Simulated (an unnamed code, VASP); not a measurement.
# Be4Se in VASP and in the unnamed code

File INCAR:

```
PREC = Accurate ; ENCUT = 600
EDIFF = 1E-6 ; ISMEAR = 0
SIGMA = 0.1 ; LREAL = F
LASPH = T ; NELM = 80
ALGO = Normal ; ISIF = 3
LWAVE = F ; LCHARG = F
GGA = PE ; IBRION = 2
NSW = 90 ; EDIFFG = -0.04
```

Contents of KPOINTS:

```
regular mesh
0
Gamma
  4 4 4
```

POSCAR

```
Be4Se
1.0
    5.8989939000      0.0000000000      0.0000000000
    0.0000000000      5.8989939000      0.0000000000
    0.0000000000      0.0000000000      5.8989939000
Be Se
4 1
Direct
    0.2500000000      0.2500000000      0.2500000000
    0.7500000000      0.7500000000      0.2500000000
    0.7500000000      0.2500000000      0.7500000000
    0.2500000000      0.7500000000      0.7500000000
    0.0000000000      0.0000000000      0.0000000000
```

Input for the unnamed code:

```yaml
crystal:
  lattice:
    - [5.8989939, 0.0, 0.0]
    - [0.0, 5.8989939, 0.0]
    - [0.0, 0.0, 5.8989939]
  atoms:
    - { symbol: Be, position: [0.25, 0.25, 0.25] }
    - { symbol: Be, position: [0.75, 0.75, 0.25] }
    - { symbol: Be, position: [0.75, 0.25, 0.75] }
    - { symbol: Be, position: [0.25, 0.75, 0.75] }
    - { symbol: Se, position: [0.0, 0.0, 0.0] }
basis:
  ecutwfc: 420
kpoints:
  mp_grid: { grid: [4, 4, 4] }
hamiltonian:
  xc: pbe
scf:
  occupations: { method: gaussian, width: 0.1 }
  lower_state_search: "off"
output:
  forces: true
  stress: true
  eigenvalues: true
relax:
  adjacent_minimum: "off"
  f_tol: 0.04
  max_steps: 70
  cell: { stress_tol: 0.4 }
```

Change from the starting cell: ordered vacancies on the anion sites of cuprite (P-43m, No. 215).

Alike in both runs: task relaxation of cell and atoms; functional PBE; k mesh 4 × 4 × 4; occupations gaussian, width 0.1 eV; no spin polarisation.

|  | VASP | unnamed code |
| --- | --- | --- |
| version | VASP 6.6.1 | unnamed code |
| potentials or method | VASP PAW PBE potentials, release 64 (Be, Se), cutoff 600 eV | scalar-relativistic, plane waves, PAW |
| valence electrons in the cell | 14 | 24 |

```csv
,VASP,unnamed code,unnamed code less VASP
"gap on the k mesh at the Fermi level, each at its own relaxed structure (eV)",none,none,-
relaxed volume (Å³/atom),12.80,12.79,-0.017
relaxed cell length with the largest relative difference (Å),4.000,3.999,-0.0017
```

A gap of «none» marks a metal or a gap that the smearing closes. VASP's potentials hold 14 valence electrons a cell and the unnamed code's 24, so a difference there can come from the potentials and not from the codes.

Noted on VASP's run: the volume moved by over 15 %.

Cost of the runs:

- unnamed code: 41 s of wall time on 1 thread of an Arm Neoverse V1, started by `dft run input.yaml --threads 1 --pin off --max-ram 2048MiB --backend cpu --events-out ev --progress --plain --runs-dir out`.

Each run was timed once on a shared host, so it is rough. The unnamed code's time covers its whole relaxation, of 11 steps. The unnamed code was a development build.
